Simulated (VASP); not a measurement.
# Ga2AsP (P-4m2) in VASP: further runs, part 2 of 2

VASP 6.6.1. The steps go on from the part before.

### Step 4. Single point, r2SCAN (20.82 Å³/atom)

This run uses another cell than the first one, of 20.82 Å³/atom.

File POSCAR:

```
Ga2AsP
1.0
    3.8923679119      0.0000000000      0.0000000000
    0.0000000000      3.8923679119      0.0000000000
    0.0000000000      0.0000000000     10.9917405946
P Ga As
2 4 2
Direct
    0.5000000000      0.0000000000      0.1207086257
    0.0000000000      0.5000000000      0.8792913743
    0.5000000000      0.5000000000      0.0000000000
    0.0000000000      0.0000000000      0.7587346624
    0.5000000000      0.5000000000      0.5000000000
    0.0000000000      0.0000000000      0.2412653376
    0.5000000000      0.0000000000      0.6292649910
    0.0000000000      0.5000000000      0.3707350090
```

File INCAR.step1:

```
ALGO = Normal ; EDIFF = 1E-4
ENCUT = 520 ; GGA = PE
ISMEAR = 0 ; LASPH = T
LCHARG = F ; LREAL = F
LWAVE = T ; NBANDS = 46
NELM = 80 ; PREC = Accurate
SIGMA = 0.01
```

File INCAR.step2:

```
ALGO = Normal ; EDIFF = 1E-7
ENCUT = 520 ; ISIF = 2
ISMEAR = 0 ; ISTART = 1
LASPH = T ; LCHARG = F
LMIXTAU = T ; LREAL = F
LWAVE = F ; METAGGA = R2SCAN
NBANDS = 46 ; NELM = 80
PREC = Accurate ; SIGMA = 0.01
```

File KPOINTS:

```
k-points
0
Gamma
  6 6 2
```

Potentials or basis: VASP PAW PBE potentials, release 64 (P, Ga_d, As).

Launch:

```bash
$ cat potpaw_PBE.64/P/POTCAR potpaw_PBE.64/Ga_d/POTCAR potpaw_PBE.64/As/POTCAR > POTCAR
$ cp INCAR.step1 INCAR
$ mpirun -np 1 vasp_std > vasp.out
$ cp INCAR.step2 INCAR
$ mpirun -np 1 vasp_std > vasp.out
```

OUTCAR:

```text
EDIFF = 1E-7
   ENCUT = 520
   ISIF = 2
   ISMEAR = 0
   ISTART = 1
   LASPH = T
   LREAL = F
   METAGGA = R2SCAN
   NELM = 80
   PREC = Accurate

 ion  position               nearest neighbor table
   1  0.500  0.000  0.121-   6 2.35   6 2.35   3 2.36   3 2.36
   2  0.000  0.500  0.879-   4 2.35   4 2.35   3 2.36   3 2.36
   3  0.500  0.500  0.000-   1 2.36   2 2.36   1 2.36   2 2.36
   4  0.000  0.000  0.759-   2 2.35   2 2.35   7 2.41   7 2.41
   5  0.500  0.500  0.500-   7 2.41   8 2.41   7 2.41   8 2.41
   6  0.000  0.000  0.241-   1 2.35   1 2.35   8 2.41   8 2.41
   7  0.500  0.000  0.629-   5 2.41   5 2.41   4 2.41   4 2.41
   8  0.000  0.500  0.371-   5 2.41   5 2.41   6 2.41   6 2.41

  LATTYP: Found a simple tetragonal cell.
 ALAT       =     3.8923679119
 C/A-ratio  =     2.8239212848

  Lattice vectors:

 A1 = (   3.8923679119,   0.0000000000,   0.0000000000)
 A2 = (   0.0000000000,   3.8923679119,   0.0000000000)
 A3 = (   0.0000000000,   0.0000000000,  10.9917405946)

Analysis of symmetry for initial positions (statically):
[... 189 lines left out ...]
  band No.  band energies     occupation
      1     -10.9854      2.00000
      2     -10.9209      2.00000
      3     -10.9159      2.00000
      4     -10.8579      2.00000
      5     -10.8579      2.00000
      6     -10.8336      2.00000
[... 969 lines left out ...]
     45      13.2625      0.00000
     46      13.2634      0.00000

------------------------ aborting loop because EDIFF is reached ----------------------------------------

  FORCE on cell =-STRESS in cart. coord.  units (eV):
  Direction    XX          YY          ZZ          XY          YZ          ZX
  --------------------------------------------------------------------------------------
  -------------------------------------------------------------------------------------
  Total        2.7821480      2.7821480      2.7565750      0.0000000      0.0000000      0.0000000
  in kB       26.7668076     26.7668076     26.5207722      0.0000000      0.0000000      0.0000000
  external PRESSURE =      26.6847958 kB  Pullay stress =       0.0000000 kB

 VOLUME and BASIS-vectors are now :
 -----------------------------------------------------------------------------
  energy-cutoff  :      520.00
  volume of cell :      166.53
      direct lattice vectors                 reciprocal lattice vectors
     3.892367912  0.000000000  0.000000000     0.256913021  0.000000000  0.000000000
     0.000000000  3.892367912  0.000000000     0.000000000  0.256913021  0.000000000
     0.000000000  0.000000000 10.991740595     0.000000000  0.000000000  0.090977402

 POSITION                                       TOTAL-FORCE (eV/Angst)
 -----------------------------------------------------------------------------------
      1.94618      0.00000      1.32680         0.000000     -0.000000      0.002535
      0.00000      1.94618      9.66494         0.000000     -0.000000     -0.002535
      1.94618      1.94618      0.00000         0.000000     -0.000000     -0.000000
      0.00000      0.00000      8.33981         0.000000     -0.000000      0.023728
      1.94618      1.94618      5.49587        -0.000000      0.000000     -0.000000
      0.00000      0.00000      2.65193         0.000000     -0.000000     -0.023728
      1.94618      0.00000      6.91672         0.000000     -0.000000     -0.001730
      0.00000      1.94618      4.07502         0.000000     -0.000000      0.001730
 -----------------------------------------------------------------------------------
    total drift:                                0.000000      0.000000      0.000000

  FREE ENERGIE OF THE ION-ELECTRON SYSTEM (eV)
  ---------------------------------------------------
  free  energy   TOTEN  =       -96.9157462503 eV

  energy  without entropy=      -96.9157462503  energy(sigma->0) =      -96.91574625
```

OUTCAR.step1:

```text
EDIFF = 1E-4
   ENCUT = 520
   GGA = PE
   ISMEAR = 0
[... 1219 lines left out ...]
      1.94618      1.94618      5.49587         0.000000     -0.000000      0.000000
      0.00000      0.00000      2.65193        -0.000000      0.000000     -0.090706
      1.94618      0.00000      6.91672        -0.000000      0.000000      0.003131
      0.00000      1.94618      4.07502        -0.000000      0.000000     -0.003131
 -----------------------------------------------------------------------------------
    total drift:                                0.000000      0.000000      0.000000

  FREE ENERGIE OF THE ION-ELECTRON SYSTEM (eV)
  ---------------------------------------------------
  free  energy   TOTEN  =       -34.5262345557 eV

  energy  without entropy=      -34.5262345557  energy(sigma->0) =      -34.52623456
```

OSZICAR.step1:

```text
N       E                     dE             d eps       ncg     rms          rms(c)
DAV:   1     0.648837576724E+03    0.64884E+03   -0.32883E+04  1994   0.231E+03
DAV:   2     0.733536659724E+02   -0.57548E+03   -0.55413E+03  1920   0.608E+02
DAV:   3    -0.289237239003E+02   -0.10228E+03   -0.98460E+02  2174   0.175E+02
DAV:   4    -0.352013492985E+02   -0.62776E+01   -0.62358E+01  2248   0.432E+01
DAV:   5    -0.354077011270E+02   -0.20635E+00   -0.20607E+00  2396   0.786E+00    0.763E+00
DAV:   6    -0.346101868968E+02    0.79751E+00   -0.14595E+00  2674   0.134E+01    0.451E+00
DAV:   7    -0.345253847249E+02    0.84802E-01   -0.88144E-01  2188   0.407E+00    0.145E+00
DAV:   8    -0.345256180118E+02   -0.23329E-03   -0.17140E-01  2412   0.511E+00    0.255E-01
DAV:   9    -0.345254501953E+02    0.16782E-03   -0.21418E-02  2346   0.279E+00    0.103E-01
DAV:  10    -0.345258483302E+02   -0.39813E-03   -0.43814E-03  2532   0.875E-01    0.746E-02
DAV:  11    -0.345260578904E+02   -0.20956E-03   -0.91790E-04  2180   0.258E-01    0.407E-02
DAV:  12    -0.345262139119E+02   -0.15602E-03   -0.15707E-04  1544   0.183E-01    0.992E-03
DAV:  13    -0.345262345557E+02   -0.20644E-04   -0.10321E-04  1176   0.859E-02
   1 F= -.34526235E+02 E0= -.34526235E+02  d E =-.703414E-16
```

Wall time 5.3 min (1 thread of Intel Xeon 6975P-C (Granite Rapids), shared host); peak memory 0.36 GiB.

Results:

```
Free energy            : -96.9157 eV
Pressure               : 2.7 GPa
Largest force          : 0.024 eV/Å
Band gap on the k mesh : 1.61 eV (least direct gap 1.70 eV)
```

Forces on the atoms (eV/Å):
```
P    0.000  0.000  0.003
P    0.000  0.000 -0.003
Ga   0.000  0.000  0.000
Ga   0.000  0.000  0.024
Ga   0.000  0.000  0.000
Ga   0.000  0.000 -0.024
As   0.000  0.000 -0.002
As   0.000  0.000  0.002
```

Levels at points of the mesh, in eV from the valence-band top:
```
           k point  band 33  band 34  band 35  band 36  band 37  band 38  band 39  band 40
(0.00, 0.00, 0.00)    -1.79    -0.04     0.00     0.00     1.70     1.74     1.85     2.29
(0.50, 0.00, 0.00)    -1.25    -1.25    -1.00    -0.99     1.73     1.73     3.29     3.29
(0.50, 0.50, 0.00)    -2.91    -2.91    -2.91    -2.91     1.74     1.74     1.98     1.98
(0.00, 0.00, 0.50)    -0.90    -0.90    -0.54    -0.54     1.61     1.73     2.64     2.69
(0.50, 0.00, 0.50)    -1.63    -1.62    -1.00    -0.99     2.64     2.65     2.88     2.88
(0.50, 0.50, 0.50)    -3.38    -3.33    -3.22    -3.22     2.76     2.76     3.07     3.07
```

Caveat: the PAW data sets were made with another functional, which shifts forces and pressure a little. A k mesh can miss the band edges.

### Step 5. Overview

```tsv
level	cell	gap on the mesh (eV)	pressure (GPa)	largest force (eV/Å)
PBE	a = 4.057, b = 4.057, c = 11.452 Å, 8 atoms	0.37	-3.4	0.01
r2SCAN	a = 3.852, b = 3.852, c = 10.877 Å, 8 atoms	1.57	5.8	0.04
r2SCAN	a = 3.892, b = 3.892, c = 10.992 Å, 8 atoms	1.61	2.7	0.02
```

Alike in all rows: task single point; potentials or basis VASP PAW PBE potentials, release 64 (P, Ga_d, As); no spin polarisation; k mesh 6 × 6 × 2; cutoff (eV) 520; smearing gaussian 0.01 eV.

Caveats: the PAW data sets were made with another functional, which shifts forces and pressure a little (at least some runs); the cell stands under tension (at least some runs); the cell stands under pressure (at least some runs).

Absolute energies hang on the potentials; compare differences alone.
